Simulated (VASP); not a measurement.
Runs of VASP 6.6.1 on CaO. The structure is cubic, space group Fm-3m (No. 225). The conventional cell has a = 4.813 Å, b = 4.813 Å, c = 4.813 Å, α = 90.00°, β = 90.00°, γ = 90.00°. Ca (site symmetry m-3m) has 6 O at 2.41 Å within 3.2 Å. O (site symmetry m-3m) has 6 Ca at 2.41 Å within 3.2 Å. 

```tsv
level	gap on the mesh (eV)	pressure (GPa)
BLYP	3.73	4.4
PBEsol	3.54	(b)
PBE	3.64	(c)
RPBE	3.75	(a)
```

Alike in all rows: task single point; potentials or basis VASP PAW PBE potentials, release 64 (Ca_sv, O); no spin polarisation; cell as given; k mesh 6 × 6 × 6; cutoff (eV) 600; smearing gaussian 0.01 eV.

Estimate the missing entries.

(a) 5.4; (b) -2.6; (c) 1.6.

Caveats: the PAW data sets were made with another functional, which shifts forces and pressure a little (at least some runs); the cell stands under pressure (at least some runs).

A k mesh can miss the band edges.

Wall-clock times with 2 atoms in the input: PBEsol single point, 7.6 s; PBE single point, 7.7 s; BLYP single point, 14 s. They ran on one MPI rank of AMD EPYC 7R13 (Zen 3). Each time covers all that its run computed. The hosts were shared, so the times are rough.
